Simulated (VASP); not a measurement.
A run of VASP 6.6.1:

File INCAR:

```
SYSTEM = Cu3O2
PREC = Accurate
ENCUT = 600
EDIFF = 1E-6
ISMEAR = 0
SIGMA = 0.1
LREAL = .False.
LASPH = .True.
NELM = 200
ALGO = Normal
ISIF = 2
LWAVE = .False.
LCHARG = .False.
ISPIN = 2
MAGMOM = 1 1 1 0 0
LORBIT = 11
LMAXMIX = 4
GGA = PE
NBANDS = 34
GGA_COMPAT = .False.
```

The input KPOINTS:

```
regular mesh
0
Gamma
  6 6 6
  0 0 0
```

POSCAR

```
Cu3O2
1.0
    2.7303154789      1.5763483767      2.2609434413
   -2.7303154789      1.5763483767      2.2609434413
    0.0000000000     -3.1526967534      2.2609434413
Cu O
3 2
Direct
    0.5000000000      0.2449000000      0.7551000000
    0.7551000000      0.5000000000      0.2449000000
    0.2449000000      0.7551000000      0.5000000000
    0.2521000000      0.2521000000      0.2521000000
    0.7479000000      0.7479000000      0.7479000000
```

Potentials or basis: VASP PAW PBE potentials, release 64 (Cu, O).

Run with:

```console
$ cat potpaw_PBE.64/Cu/POTCAR potpaw_PBE.64/O/POTCAR > POTCAR
$ mpirun -np 1 vasp_std > vasp.out
```

Hardware: 1 thread of Oxide Virtual Turin-like Processor, with other jobs on the host.

Q: How long does it take, and how much memory?

A: Wall time 82 s on 1 thread of Oxide Virtual Turin-like Processor (shared host), peak memory 0.23 GiB. Counts: scf iterations 15, k points 32.
